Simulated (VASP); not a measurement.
The system is BO.

```xyz
2
Lattice="0.0000 1.8963 1.8963 1.8963 0.0000 1.8963 1.8963 1.8963 0.0000" Properties=species:S:1:pos:R:3 pbc="T T T"
B     0.0000    0.0000    0.0000
O     1.8963    1.8963    1.8963
```

The cell was generated, and may not be a known phase.

- Program: VASP 6.6.1
- Task: relaxation of cell and atoms
- Functional: PBE
- Potentials or basis: VASP PAW PBE potentials, release 64 (B, O)
- Cutoff: 600 eV
- k mesh: 8 × 8 × 8
- Occupations: gaussian, width 0.1 eV
- Spin: no spin polarisation

At the start: pressure 14.0 GPa; volume 6.82 Å³/atom.

Question: Where does the relaxation end?

Answer: Over 3 steps the energy falls by 21.6 meV/atom and the volume is 7.34 Å³/atom (+7.7 %); space group Fm-3m (No. 225, to 0.1 Å) before and after.

Step by step:
```tsv
step	energy change (eV)	largest force (eV/Å)	pressure (GPa)	volume (Å³)
1	0.0000	0.0000	14.00	13.64
2	-0.0423	0.0000	-1.72	14.85
3	-0.0431	0.0000	0.11	14.69
```

Final structure:
```
B O
1.0
     0.00000    1.94367    1.94367
     1.94367    0.00000    1.94367
     1.94367    1.94367    0.00000
B O
1 1
Direct
  0.00000 0.00000 0.00000
  0.50000 0.50000 0.50000
```

Caveat: an odd number of electrons without spin polarisation forces a metal; a magnetic or distorted state may lie lower.

Time and hardware: the PBE cell relaxation behind this (2 atoms in its input) took 15 s on one MPI rank of Intel Xeon (Emerald Rapids). Command: `mpirun -np 1 vasp_std > vasp.out`. The host was shared with other jobs, which can slow a run.
